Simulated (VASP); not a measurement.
# BiAs (P-6m2) in VASP: relaxation of cell and atoms with PBE

Aim: the relaxation of cell and atoms of BiAs with PBE.

All numbers are computed with VASP 6.6.1; they aren't measurements. Logs are shortened: lines on timing, memory, paths and dates and some standing lists are left out, and cuts for length are marked.

## Step 1: The cell of the first run

It takes space group P-6m2 (No. 187, hexagonal). Conventional cell: a = 3.403 Å, b = 3.403 Å, c = 5.366 Å, α = 90.00°, β = 90.00°, γ = 120.00°. Bi (site symmetry -6m2) has 6 As at 3.33 Å and 6 Bi at 3.40 Å within 4.4 Å. As (site symmetry -6m2) has 6 Bi at 3.33 Å and 6 As at 3.40 Å within 4.4 Å.

The cell was generated, and may not be a known phase.

## Step 2: Relaxation of cell and atoms, PBE

Input file INCAR:

```
SYSTEM = BiAs
ALGO = Normal
EDIFF = 1E-7
EDIFFG = -0.08
ENCUT = 500
GGA = PE
GGA_COMPAT = .False.
IBRION = 2
ISIF = 3
ISMEAR = 0
LASPH = .True.
LCHARG = .False.
LREAL = .False.
LWAVE = .False.
NELM = 120
NELMIN = 4
NSW = 36
PREC = Accurate
SIGMA = 0.2
```

Input file KPOINTS:

```
k-points
0
Gamma
  7 7 4
  0 0 0
```

Input file POSCAR:

```
BiAs
1.0
    3.4031131000      0.0000000000      0.0000000000
   -1.7015565500      2.9471823900      0.0000000000
    0.0000000000      0.0000000000      5.3664905800
Bi As
1 1
Direct
    0.3333333300      0.6666666700      0.0000000000
    0.6666666700      0.3333333300      0.5000000000
```

Potentials or basis: VASP PAW PBE potentials, release 64 (Bi_d, As).

The run is started by

```bash
> cat potpaw_PBE.64/Bi_d/POTCAR potpaw_PBE.64/As/POTCAR > POTCAR
> mpirun -np 1 vasp_std > vasp.out
```

OUTCAR:

```text
SYSTEM = BiAs
   EDIFF = 1E-7
   EDIFFG = -0.08
   ENCUT = 500
   GGA = PE
   IBRION = 2
   ISIF = 3
   ISMEAR = 0
   LASPH = .True.
   LREAL = .False.
   NELM = 120
   NELMIN = 4
   NSW = 36
   PREC = Accurate

 ion  position               nearest neighbor table
   1  0.333  0.667  0.000-   2 3.33   2 3.33   2 3.33   2 3.33   2 3.33   2 3.33
   2  0.667  0.333  0.500-   1 3.33   1 3.33   1 3.33   1 3.33   1 3.33   1 3.33

  LATTYP: Found a hexagonal cell.
 ALAT       =     3.4031131000
 C/A-ratio  =     1.5769357122

  Lattice vectors:

 A1 = (   3.4031131000,   0.0000000000,   0.0000000000)
 A2 = (  -1.7015565500,   2.9471823900,   0.0000000000)
 A3 = (   0.0000000000,   0.0000000000,   5.3664905800)

Analysis of symmetry for initial positions (statically):
=====================================================================
 Subroutine PRICEL returns:
 Original cell was already a primitive cell.

 Routine SETGRP: Setting up the symmetry group for a
 hexagonal supercell.

 Subroutine GETGRP returns: Found 12 space group operations
 (whereof 12 operations were pure point group operations)
 out of a pool of 24 trial point group operations.

The static configuration has the point symmetry D_3h.

Analysis of symmetry for dynamics (positions and initial velocities):
=====================================================================
 Subroutine PRICEL returns:
 Original cell was already a primitive cell.

 Routine SETGRP: Setting up the symmetry group for a
 hexagonal supercell.

 Subroutine GETGRP returns: Found 12 space group operations
 (whereof 12 operations were pure point group operations)
 out of a pool of 24 trial point group operations.

The dynamic configuration has the point symmetry D_3h.

 Subroutine INISYM returns: Found 12 space group operations
 (whereof 12 operations are pure point group operations),
 and found     1 'primitive' translations

----------------------------------------------------------------------------------------

                                     Primitive cell

  volume of cell :      53.8237

  direct lattice vectors                    reciprocal lattice vectors
     3.403113100  0.000000000  0.000000000     0.293848594  0.169653565  0.000000000
    -1.701556550  2.947182390  0.000000000     0.000000000  0.339307131  0.000000000
     0.000000000  0.000000000  5.366490580     0.000000000  0.000000000  0.186341518

  length of vectors
     3.403113100  3.403113094  5.366490580     0.339307130  0.339307131  0.186341518

  position of ions in fractional coordinates (direct lattice)
     0.333333330  0.666666670  0.000000000
     0.666666670  0.333333330  0.500000000

  ion indices of the primitive-cell ions
   primitive index   ion index
                 1           1
                 2           2

----------------------------------------------------------------------------------------

 KPOINTS: k-points

Automatic generation of k-mesh.
 Grid dimensions read from file:
 generate k-points for:    7    7    4

 Generating k-lattice:

  Cartesian coordinates                     Fractional coordinates (reciprocal lattice)
     0.041978371  0.024236224  0.000000000     0.142857143  0.000000000  0.000000000
     0.000000000  0.048472447  0.000000000     0.000000000  0.142857143  0.000000000
     0.000000000  0.000000000  0.046585379     0.000000000  0.000000000  0.250000000

  Length of vectors
     0.048472447  0.048472447  0.046585379

  Shift w.r.t. Gamma in fractional coordinates (k-lattice)
     0.000000000  0.000000000  0.000000000

 Subroutine IBZKPT returns following result:
 ===========================================

 Found     24 irreducible k-points:

 Following reciprocal coordinates:
            Coordinates               Weight
  0.000000  0.000000  0.000000      1.000000
  0.142857 -0.000000  0.000000      6.000000
  0.285714 -0.000000  0.000000      6.000000
  0.428571 -0.000000  0.000000      6.000000
  0.142857  0.142857  0.000000      6.000000
  0.285714  0.142857  0.000000     12.000000
[... 16 lines left out ...]
  0.428571  0.142857  0.500000      6.000000
  0.285714  0.285714  0.500000      6.000000
   k-points           NKPTS =     24   k-points in BZ     NKDIM =     24   number of bands    NBANDS=     14
   number of dos      NEDOS =    301   number of ions     NIONS =      2
   total plane-waves  NPLWV =  31360
   dimension x,y,z NGX =    28 NGY =   28 NGZ =   40
   dimension x,y,z NGXF=    56 NGYF=   56 NGZF=   80
   ions per type =               1   1
   NGX,Y,Z   is equivalent  to a cutoff of  13.68, 13.68, 12.39 a.u.
   NGXF,Y,Z  is equivalent  to a cutoff of  27.36, 27.36, 24.78 a.u.
 SYSTEM =  BiAs
   PREC   = accura    normal or accurate (medium, high low for compatibility)
   ISTART =      0    job   : 0-new  1-cont  2-samecut
   ICHARG =      2    charge: 1-file 2-atom 10-const
   ISPIN  =      1    spin polarized calculation?
   LNONCOLLINEAR =      F non collinear calculations
   LSORBIT =      F    spin-orbit coupling
   LASPH  =      T    aspherical Exc in radial PAW
   ENCUT  =  500.0 eV  36.75 Ry    6.06 a.u.   6.20  6.20  9.78*2*pi/ulx,y,z
   NELM   =    120;   NELMIN=  4; NELMDL= -5     # of ELM steps
   EDIFF  = 0.1E-06   stopping-criterion for ELM
   LREAL  =      F    real-space projection
   EDIFFG = -.8E-01   stopping-criterion for IOM
   NSW    =     36    number of steps for IOM
   IBRION =      2    ionic relax: 0-MD 1-quasi-New 2-CG
   NFREE  =      1    steps in history (QN), initial steepest desc. (CG)
   ISIF   =      3    stress and relaxation
   ISYM   =      2    0-nonsym 1-usesym 2-fastsym
   POTIM  = 0.5000    time-step for ionic-motion
   TEBEG  =    0.0;   TEEND  =   0.0 temperature during run
   PSTRESS=    0.0 pullay stress
   NELECT =      20.0000    total number of electrons
   NUPDOWN=      -1.0000    fix difference up-down
   EMIN   =  10.00;   EMAX   =-10.00  energy-range for DOS
   EFERMI =   0.00;   METHOD = LEGACY
   ISMEAR =     0;   SIGMA  =   0.20  broadening in eV -4-tet -1-fermi 0-gaus
   EFERMI_NEDOS =   21; number of points for ismear=-14 and -15
   IALGO  =     38    algorithm
   IMIX   =      4    mixing-type and parameters
     AMIX     =   0.40;   BMIX     =  1.00
     AMIX_MAG =   1.60;   BMIX_MAG =  1.00
  volume/ion in A,a.u.               =      26.91       181.61
  Fermi-wavevector in a.u.,A,eV,Ry     =   1.176956  2.224124 18.847137  1.385226
  Thomas-Fermi vector in A             =   2.313311
   LORBIT       =      0    0 simple, 1 ext, 2 COOP (PROOUT), +10 PAW based schemes
   GGA     = PE    functional components
   LHFCALC =     F    Hartree Fock is set to
   AEXX    =    0.0000 exact exchange contribution
   IVDW    =     0    specifies the selected vdW correction
   LEPSILON=     F    determine dielectric tensor
   LRPA    =     F    only Hartree local field effects (RPA)
 conjugate gradient relaxation of ions
 non-spin polarized calculation
 Gauss-broadening in eV      SIGMA  =   0.20
  energy-cutoff  :      500.00
  volume of cell :       53.82
 maximum number of plane-waves:      1388
 NGX is ok and might be reduce to    28

--------------------------------------- Ionic step        1  -------------------------------------------

 number of electron      20.0000005 magnetization

 Free energy of the ion-electron system (eV)
  ---------------------------------------------------
  ext. energy  EPLUGINS =         0.00000000
  ---------------------------------------------------
  free energy    TOTEN  =        -7.74604645 eV

  energy without entropy =       -7.71309300  energy(sigma->0) =       -7.72956972

------------------------ aborting loop because EDIFF is reached ----------------------------------------

  FORCE on cell =-STRESS in cart. coord.  units (eV):
  Direction    XX          YY          ZZ          XY          YZ          ZX
  --------------------------------------------------------------------------------------
  -------------------------------------------------------------------------------------
  Total       -0.4947219     -0.4947219     -1.4116700      0.0000000      0.0000000      0.0000000
  in kB      -14.7264458    -14.7264458    -42.0213500      0.0000000      0.0000000      0.0000000
  external PRESSURE =     -23.8247472 kB  Pullay stress =       0.0000000 kB

 VOLUME and BASIS-vectors are now :
 -----------------------------------------------------------------------------
  energy-cutoff  :      500.00
  volume of cell :       53.82
      direct lattice vectors                 reciprocal lattice vectors
     3.403113100  0.000000000  0.000000000     0.293848594  0.169653565  0.000000000
    -1.701556550  2.947182390  0.000000000     0.000000000  0.339307131  0.000000000
     0.000000000  0.000000000  5.366490580     0.000000000  0.000000000  0.186341518
[... 73 lines left out ...]
 POSITION                                       TOTAL-FORCE (eV/Angst)
 -----------------------------------------------------------------------------------
     -0.00000      1.94473      5.21014         0.000000      0.000000      0.000000
      1.68418      0.97236      2.60507         0.000000     -0.000000      0.000000
 -----------------------------------------------------------------------------------
    total drift:                                0.000012     -0.000007     -0.000000

  FREE ENERGIE OF THE ION-ELECTRON SYSTEM (eV)
  ---------------------------------------------------
  free  energy   TOTEN  =        -7.7727265340 eV

  energy  without entropy=       -7.7482740845  energy(sigma->0) =       -7.76050031

--------------------------------------- Ionic step        4  -------------------------------------------

 number of electron      20.0000000 magnetization

 Free energy of the ion-electron system (eV)
  ---------------------------------------------------
  ext. energy  EPLUGINS =         0.00000000
  ---------------------------------------------------
  free energy    TOTEN  =        -7.77729561 eV

  energy without entropy =       -7.75364084  energy(sigma->0) =       -7.76546823

 E-fermi :   6.8979     XC(G=0): -10.3763

 val. band max:        6.8968044416   @ k =   0.0000   0.0000   0.5000
 cond. band min:       6.9376404680   @ k =   0.2857   0.1429   0.0000
 fundamental gap:      0.0408360264
 Fermi energy:         6.8978686852

 k-point     1 :       0.0000    0.0000    0.0000
  band No.  band energies     occupation
      1     -16.1527      2.00000
      2     -16.1211      2.00000
      3     -16.1211      2.00000
      4     -16.0121      2.00000
      5     -16.0121      2.00000
      6      -6.9546      2.00000
      7      -2.8724      2.00000
      8       1.5795      2.00000
      9       9.2690      0.00000
     10       9.2690      0.00000
     11      12.2896      0.00000
     12      12.2896      0.00000
     13      12.7919      0.00000
     14      13.8547      0.00000

 k-point     2 :       0.1429   -0.0000    0.0000
  band No.  band energies     occupation
      1     -16.1442      2.00000
      2     -16.1125      2.00000
      3     -16.0855      2.00000
      4     -16.0303      2.00000
      5     -16.0163      2.00000
      6      -6.6173      2.00000
      7      -2.6661      2.00000
      8       1.9470      2.00000
      9       7.2691      0.00866
     10       8.6283      0.00000
[... 398 lines left out ...]
 POSITION                                       TOTAL-FORCE (eV/Angst)
 -----------------------------------------------------------------------------------
     -0.00000      1.95718      0.00000         0.000000     -0.000000     -0.000000
      1.69497      0.97859      2.58191        -0.000000      0.000000      0.000000
 -----------------------------------------------------------------------------------
    total drift:                                0.000013     -0.000007     -0.000000

  FREE ENERGIE OF THE ION-ELECTRON SYSTEM (eV)
  ---------------------------------------------------
  free  energy   TOTEN  =        -7.7772956114 eV

  energy  without entropy=       -7.7536408427  energy(sigma->0) =       -7.76546823

 reached required accuracy - stopping structural energy minimisation
```

Run time: 79 s. Hardware: 1 thread of Intel Xeon (Emerald Rapids), shared host; peak memory 0.19 GiB.

What came out:

| Quantity | Value |
| --- | --- |
| Free energy | -7.7773 eV |
| Relaxed volume | 25.70 Å³/atom |
| Relaxed cell | a = 3.390 Å, b = 3.390 Å, c = 5.164 Å, α = 90.00°, β = 90.00°, γ = 120.00° |
| Space group after relaxing (to 0.1 Å) | P-6m2 (No. 187) |
| Energy gained by relaxing | 15.6 meV/atom |
| Ionic steps | 4 |
| Pressure after relaxing | 0.2 GPa |
| Band gap on the k mesh | zero (bands 10 and 11 overlap by 4.77 eV) |

Stress tensor (GPa, compression positive):
```
 0.50  0.00  0.00
 0.00  0.50  0.00
 0.00  0.00 -0.38
```

Step by step:
| step | energy change (eV) | largest force (eV/Å) | pressure (GPa) | volume (Å³) |
| --- | --- | --- | --- | --- |
| 1 | 0.0000 | 0.0000 | -2.38 | 53.82 |
| 2 | -0.0258 | 0.0000 | 1.02 | 50.76 |
| 3 | -0.0267 | 0.0000 | 0.45 | 51.19 |
| 4 | -0.0312 | 0.0000 | 0.20 | 51.39 |

Final structure:
```cif
data_structure
_symmetry_space_group_name_H-M 'P 1'
_symmetry_Int_Tables_number 1
_cell_length_a 3.3899
_cell_length_b 3.3899
_cell_length_c 5.1638
_cell_angle_alpha 90.000
_cell_angle_beta 90.000
_cell_angle_gamma 120.000
_cell_volume 51.39
loop_
_atom_site_label
_atom_site_type_symbol
_atom_site_fract_x
_atom_site_fract_y
_atom_site_fract_z
_atom_site_occupancy
Bi1 Bi 0.33333 0.66667 0.00000 1
As1 As 0.66667 0.33333 0.50000 1
```

Caveat: spin-orbit coupling is left out, which moves the levels of the heavy elements.

The gap in the log of VASP goes by the Fermi energy; the results here count the filled bands.